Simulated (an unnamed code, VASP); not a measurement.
# AgBr: VASP beside the unnamed code

```xyz
2
Lattice="-0.0289 2.8716 2.8716 2.8716 -0.0289 2.8716 2.8716 2.8716 -0.0289" Properties=species:S:1:pos:R:3 pbc="T T T"
Ag    2.8572    2.8572    2.8572
Br    0.0000    0.0000    0.0000
```

Change from the starting cell: equal xy, yz and zx shear strains of -1 %.

Alike in both runs: task single point; functional PBEsol; k mesh 7 × 7 × 7; occupations fermi-dirac, width 0.02 eV; no spin polarisation.

|  | VASP | unnamed code |
| --- | --- | --- |
| version | VASP 6.6.1 | unnamed code |
| potentials or method | VASP PAW PBE potentials, release 64 (Ag, Br), cutoff 500 eV | all-electron LAPW, scalar-relativistic |

|  | VASP | unnamed code | unnamed code less VASP |
| --- | --- | --- | --- |
| pressure (GPa) | -2.4 | -2.3 | +0.03 |
| traceless stress, the component that is largest in VASP (GPa) | 0.08 | 0.08 | 0.000 |

VASP's potentials were made for PBE, not for PBEsol. The unnamed code ran all-electron here, and VASP with PAW potentials.

Run times:

|  | VASP | unnamed code |
| --- | --- | --- |
| wall time | not given | 14 s |
| run on | 1 core | 1 thread |
| processor | Intel Xeon 8259CL | Arm Neoverse V2 |
| launch command | `mpirun -np 1 vasp_std > vasp.out` | `dft run input.yaml --threads 1 --pin off --max-ram 3072MiB --backend cpu --events-out ev --progress --plain --runs-dir out` |

Each time is that of a single run on a shared host, so it is rough. A time includes anything else that the run computed. The unnamed code was a development build.
